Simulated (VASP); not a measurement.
# MgB2 (P6/mmm) in VASP: notebook

Runs on MgB2. Level: r2SCAN. Tasks: single point.

Program: VASP 6.6.1. These are calculated values, not measurements. Logs are shortened: lines on timing, memory, paths and dates and some standing lists are left out, and cuts for length are marked.

### Step 1. The cell of the first run

The structure is hexagonal, space group P6/mmm (No. 191). Conventional cell: a = 3.071 Å, b = 3.071 Å, c = 3.506 Å, α = 90.00°, β = 90.00°, γ = 120.00°. Within 3.3 Å of Mg (site symmetry 6/mmm) lie 12 B at 2.49 Å and 6 Mg at 3.07 Å. B (site symmetry -6m2) has 3 B at 1.77 Å and 6 Mg at 2.49 Å within 2.5 Å.

### Step 2. Single point, r2SCAN (9.54 Å³/atom)

POSCAR reads:

```
MgB2
1.0
    3.0705218418      0.0000000000      0.0000000000
   -1.5352609209      2.6591499179      0.0000000000
    0.0000000000      0.0000000000      3.5060468115
Mg B
1 2
Direct
    0.0000000000      0.0000000000      0.0000000000
    0.3333333333      0.6666666667      0.5000000000
    0.6666666667      0.3333333333      0.5000000000
```

INCAR.step1 reads:

```
SYSTEM = MgB2
PREC     = Accurate       ! precision mode
ENCUT    = 920            ! plane-wave cutoff, eV
ISMEAR   = 0              ! smearing method
SIGMA    = 0.05           ! smearing width, eV
LREAL    = .False.        ! projectors in reciprocal space
LASPH    = .True.         ! aspherical terms in the spheres
NELM     = 120            ! most SCF steps
NBANDS   = 15             ! bands
GGA      = PE             ! functional
ALGO     = Normal         ! electronic algorithm
EDIFF    = 1E-5           ! SCF threshold, eV
LWAVE    = .True.         ! write WAVECAR
LCHARG   = .False.        ! write CHGCAR
GGA_COMPAT= .False.
```

INCAR.step2 reads:

```
SYSTEM = MgB2
PREC     = Accurate       ! precision mode
ENCUT    = 920            ! plane-wave cutoff, eV
EDIFF    = 1E-6           ! SCF threshold, eV
ISMEAR   = 0              ! smearing method
SIGMA    = 0.05           ! smearing width, eV
LREAL    = .False.        ! projectors in reciprocal space
LASPH    = .True.         ! aspherical terms in the spheres
NELM     = 120            ! most SCF steps
ALGO     = Normal         ! electronic algorithm
ISIF     = 2              ! what is computed and relaxed
LWAVE    = .False.        ! write WAVECAR
LCHARG   = .True.         ! write CHGCAR
METAGGA  = R2SCAN         ! meta-GGA
LMIXTAU  = .True.       
LELF     = .True.         ! ELF
LVHAR    = .True.       
NBANDS   = 15             ! bands
ISTART   = 1            
GGA_COMPAT= .False.
```

KPOINTS reads:

```
Automatic mesh
0
Gamma
  14 14 12
  0 0 0
```

Potentials or basis: VASP PAW PBE potentials, release 64 (Mg_sv, B).

Run with:

```console
> cat potpaw_PBE.64/Mg_sv/POTCAR potpaw_PBE.64/B/POTCAR > POTCAR
> cp INCAR.step1 INCAR
> mpirun -np 1 vasp_std > vasp.out
> cp INCAR.step2 INCAR
> mpirun -np 1 vasp_std > vasp.out
```

OUTCAR:

```text
SYSTEM = MgB2
   PREC = Accurate
   ENCUT = 920
   EDIFF = 1E-6
   ISMEAR = 0
   LREAL = .False.
   LASPH = .True.
   NELM = 120
   ISIF = 2
   METAGGA = R2SCAN
   ISTART = 1

 ion  position               nearest neighbor table
   1  0.000  0.000  0.000-
   2  0.333  0.667  0.500-   3 1.77   3 1.77   3 1.77
   3  0.667  0.333  0.500-   2 1.77   2 1.77   2 1.77

  LATTYP: Found a hexagonal cell.
 ALAT       =     3.0705218418
 C/A-ratio  =     1.1418407007

  Lattice vectors:

 A1 = (   3.0705218418,   0.0000000000,   0.0000000000)
 A2 = (  -1.5352609209,   2.6591499179,   0.0000000000)
 A3 = (   0.0000000000,   0.0000000000,   3.5060468115)

Analysis of symmetry for initial positions (statically):
=====================================================================
 Subroutine PRICEL returns:
 Original cell was already a primitive cell.

 Routine SETGRP: Setting up the symmetry group for a
 hexagonal supercell.

 Subroutine GETGRP returns: Found 24 space group operations
 (whereof 24 operations were pure point group operations)
 out of a pool of 24 trial point group operations.

The static configuration has the point symmetry D_6h.

Analysis of symmetry for dynamics (positions and initial velocities):
=====================================================================
 Subroutine PRICEL returns:
 Original cell was already a primitive cell.

 Routine SETGRP: Setting up the symmetry group for a
 hexagonal supercell.

 Subroutine GETGRP returns: Found 24 space group operations
 (whereof 24 operations were pure point group operations)
 out of a pool of 24 trial point group operations.

The dynamic configuration has the point symmetry D_6h.

 Subroutine INISYM returns: Found 24 space group operations
 (whereof 24 operations are pure point group operations),
 and found     1 'primitive' translations

----------------------------------------------------------------------------------------

                                     Primitive cell

  volume of cell :      28.6268

  direct lattice vectors                    reciprocal lattice vectors
     3.070521842  0.000000000  0.000000000     0.325677540  0.188030015  0.000000000
    -1.535260921  2.659149918  0.000000000     0.000000000  0.376060031  0.000000000
     0.000000000  0.000000000  3.506046812     0.000000000  0.000000000  0.285221520

  length of vectors
     3.070521842  3.070521842  3.506046812     0.376060031  0.376060031  0.285221520

  position of ions in fractional coordinates (direct lattice)
     0.000000000  0.000000000  0.000000000
     0.333333333  0.666666667  0.500000000
     0.666666667  0.333333333  0.500000000

  ion indices of the primitive-cell ions
   primitive index   ion index
                 1           1
                 2           2
                 3           3

----------------------------------------------------------------------------------------

 KPOINTS: Automatic mesh

Automatic generation of k-mesh.
 Grid dimensions read from file:
 generate k-points for:   14   14   12

 Generating k-lattice:

  Cartesian coordinates                     Fractional coordinates (reciprocal lattice)
     0.023262681  0.013430715  0.000000000     0.071428571  0.000000000  0.000000000
     0.000000000  0.026861431  0.000000000     0.000000000  0.071428571  0.000000000
     0.000000000  0.000000000  0.023768460     0.000000000  0.000000000  0.083333333

  Length of vectors
     0.026861431  0.026861431  0.023768460

  Shift w.r.t. Gamma in fractional coordinates (k-lattice)
     0.000000000  0.000000000  0.000000000

 Subroutine IBZKPT returns following result:
 ===========================================

 Found    168 irreducible k-points:

 Following reciprocal coordinates:
            Coordinates               Weight
  0.000000  0.000000  0.000000      1.000000
  0.071429 -0.000000  0.000000      6.000000
  0.142857 -0.000000  0.000000      6.000000
  0.214286  0.000000  0.000000      6.000000
  0.285714 -0.000000  0.000000      6.000000
  0.357143 -0.000000  0.000000      6.000000
[... 16 lines left out ...]
  0.285714  0.285714  0.000000      6.000000
  0.357143  0.285714  0.000000      6.000000
 [... further k-points ...]
   k-points           NKPTS =    168   k-points in BZ     NKDIM =    168   number of bands    NBANDS=     15
   number of dos      NEDOS =    301   number of ions     NIONS =      3
   total plane-waves  NPLWV =  32400
   dimension x,y,z NGX =    30 NGY =   30 NGZ =   36
   dimension x,y,z NGXF=    60 NGYF=   60 NGZF=   72
   ions per type =               1   2
   NGX,Y,Z   is equivalent  to a cutoff of  16.24, 16.24, 17.07 a.u.
   NGXF,Y,Z  is equivalent  to a cutoff of  32.49, 32.49, 34.14 a.u.
 SYSTEM =  MgB2
   PREC   = accura    normal or accurate (medium, high low for compatibility)
   ISTART =      1    job   : 0-new  1-cont  2-samecut
   ICHARG =      0    charge: 1-file 2-atom 10-const
   ISPIN  =      1    spin polarized calculation?
   LNONCOLLINEAR =      F non collinear calculations
   LSORBIT =      F    spin-orbit coupling
   LASPH  =      T    aspherical Exc in radial PAW
   ENCUT  =  920.0 eV  67.62 Ry    8.22 a.u.   7.59  7.59  8.67*2*pi/ulx,y,z
   NELM   =    120;   NELMIN=  2; NELMDL=  0     # of ELM steps
   EDIFF  = 0.1E-05   stopping-criterion for ELM
   LREAL  =      F    real-space projection
   EDIFFG = 0.1E-04   stopping-criterion for IOM
   NSW    =      0    number of steps for IOM
   IBRION =     -1    ionic relax: 0-MD 1-quasi-New 2-CG
   NFREE  =      0    steps in history (QN), initial steepest desc. (CG)
   ISIF   =      2    stress and relaxation
   ISYM   =      2    0-nonsym 1-usesym 2-fastsym
   POTIM  = 0.5000    time-step for ionic-motion
   TEBEG  =    0.0;   TEEND  =   0.0 temperature during run
   PSTRESS=    0.0 pullay stress
   NELECT =      16.0000    total number of electrons
   NUPDOWN=      -1.0000    fix difference up-down
   EMIN   =  10.00;   EMAX   =-10.00  energy-range for DOS
   EFERMI =   0.00;   METHOD = LEGACY
   ISMEAR =     0;   SIGMA  =   0.05  broadening in eV -4-tet -1-fermi 0-gaus
   EFERMI_NEDOS =   21; number of points for ismear=-14 and -15
   IALGO  =     38    algorithm
   IMIX   =      4    mixing-type and parameters
     AMIX     =   0.40;   BMIX     =  1.00
     AMIX_MAG =   1.60;   BMIX_MAG =  1.00
  volume/ion in A,a.u.               =       9.54        64.39
  Fermi-wavevector in a.u.,A,eV,Ry     =   1.348520  2.548332 24.742263  1.818505
  Thomas-Fermi vector in A             =   2.476182
   LORBIT       =      0    0 simple, 1 ext, 2 COOP (PROOUT), +10 PAW based schemes
   METAGGA = R2SCAN    functional components
   LHFCALC =     F    Hartree Fock is set to
   AEXX    =    0.0000 exact exchange contribution
   IVDW    =     0    specifies the selected vdW correction
   LEPSILON=     F    determine dielectric tensor
   LRPA    =     F    only Hartree local field effects (RPA)
 non-spin polarized calculation
 Gauss-broadening in eV      SIGMA  =   0.05
  energy-cutoff  :      920.00
  volume of cell :       28.63
 maximum number of plane-waves:      1836
   NGX = 15   NGY = 15   NGZ = 17

 number of electron      16.0000006 magnetization

 Free energy of the ion-electron system (eV)
  ---------------------------------------------------
  ext. energy  EPLUGINS =         0.00000000
  ---------------------------------------------------
  free energy    TOTEN  =       -19.41662348 eV

  energy without entropy =      -19.41598488  energy(sigma->0) =      -19.41630418

 E-fermi :   5.2029     XC(G=0): -11.8798

 val. band max:        5.1975734420   @ k =   0.0714  -0.0000   0.1667
 cond. band min:       5.2316670599   @ k =   0.2857   0.2143   0.0000
 fundamental gap:      0.0340936178
 Fermi energy:         5.2029455621

 k-point     1 :       0.0000    0.0000    0.0000
  band No.  band energies     occupation
      1     -73.0234      2.00000
      2     -38.1303      2.00000
      3     -38.1303      2.00000
      4     -38.1153      2.00000
      5      -8.0985      2.00000
      6       2.0548      2.00000
      7       5.5942      0.00000
      8       5.5942      0.00000
      9       7.2237      0.00000
     10      11.8877      0.00000
     11      11.8877      0.00000
     12      13.8279      0.00000
     13      16.1234      0.00000
     14      19.2267      0.00000
     15      22.6222      0.00000

 k-point     2 :       0.0714   -0.0000    0.0000
  band No.  band energies     occupation
      1     -73.0233      2.00000
      2     -38.1324      2.00000
      3     -38.1308      2.00000
      4     -38.1150      2.00000
      5      -8.0040      2.00000
      6       2.1468      2.00000
      7       5.0934      1.99805
      8       5.3620      0.00001
      9       7.3029      0.00000
     10      11.8678      0.00000
     11      12.3141      0.00000
     12      14.0524      0.00000
     13      15.7533      0.00000
     14      19.6751      0.00000
     15      22.1695      0.00000

 k-point     3 :       0.1429   -0.0000    0.0000
  band No.  band energies     occupation
      1     -73.0228      2.00000
      2     -38.1382      2.00000
      3     -38.1322      2.00000
      4     -38.1141      2.00000
      5      -7.7211      2.00000
      6       2.4214      2.00000
      7       3.8712      2.00000
      8       4.8173      2.00000
      9       7.5511      0.00000
     10      11.6253      0.00000
     11      13.4361      0.00000
     12      14.6815      0.00000
     13      14.7507      0.00000
     14      20.8543      0.00000
     15      21.2816      0.00000
[... 343 lines left out ...]
 k-point    23 :       0.2857    0.2857    0.0000
  band No.  band energies     occupation
      1     -73.0196      2.00000
      2     -38.1637      2.00000
      3     -38.1530      2.00000
      4     -38.1083      2.00000
      5      -3.7965      2.00000
      6      -1.7629      2.00000
      7      -0.3922      2.00000
      8       6.0532      0.00000
      9       8.2048      0.00000
     10      11.1752      0.00000
     11      12.4087      0.00000
     12      15.0775      0.00000
     13      15.0858      0.00000
     14      17.8349      0.00000
     15      18.2716      0.00000

 k-point    24 :       0.3571    0.2857    0.0000
  band No.  band energies     occupation
      1     -73.0195      2.00000
      2     -38.1623      2.00000
      3     -38.1560      2.00000
      4     -38.1081      2.00000
      5      -3.0093      2.00000
      6      -2.4544      2.00000
      7      -0.7111      2.00000
      8       6.6597      0.00000
      9       7.5564      0.00000
     10      11.7117      0.00000
     11      12.0513      0.00000
     12      14.8336      0.00000
     13      15.2966      0.00000
     14      17.9991      0.00000
     15      19.0644      0.00000

 [... further k-points ...]
[... 5 lines left out ...]
  --------------------------------------------------------------------------------------
  -------------------------------------------------------------------------------------
  Total        0.0448418      0.0448418      0.0491141      0.0000000      0.0000000      0.0000000
  in kB        2.5096971      2.5096971      2.7488052      0.0000000      0.0000000      0.0000000
  external PRESSURE =       2.5893998 kB  Pullay stress =       0.0000000 kB

 VOLUME and BASIS-vectors are now :
 -----------------------------------------------------------------------------
  energy-cutoff  :      920.00
  volume of cell :       28.63
      direct lattice vectors                 reciprocal lattice vectors
     3.070521842  0.000000000  0.000000000     0.325677540  0.188030015  0.000000000
    -1.535260921  2.659149918  0.000000000     0.000000000  0.376060031  0.000000000
     0.000000000  0.000000000  3.506046812     0.000000000  0.000000000  0.285221520

 POSITION                                       TOTAL-FORCE (eV/Angst)
 -----------------------------------------------------------------------------------
      0.00000      0.00000      0.00000         0.000000      0.000000      0.000000
     -0.00000      1.77277      1.75302         0.000000     -0.000000      0.000000
      1.53526      0.88638      1.75302        -0.000000      0.000000     -0.000000
 -----------------------------------------------------------------------------------
    total drift:                                0.000000     -0.000000      0.000000

  FREE ENERGIE OF THE ION-ELECTRON SYSTEM (eV)
  ---------------------------------------------------
  free  energy   TOTEN  =       -19.4166234756 eV

  energy  without entropy=      -19.4159848843  energy(sigma->0) =      -19.41630418
```

Run time: 7.6 min. Hardware: 1 thread of Intel Xeon Platinum 8259CL at 2.50GHz (Skylake/Cascade Lake), shared host; peak memory 0.29 GiB.

What came out:

```
Free energy            : -19.4166 eV
Pressure               : 0.3 GPa
Band gap on the k mesh : zero (bands 8 and 9 overlap by 3.16 eV)
```

Caveat: the PAW data sets were made with another functional, which shifts forces and pressure a little.

[end of part 1 of 2]

The gap in the log of VASP goes by the Fermi energy; the results here count the filled bands.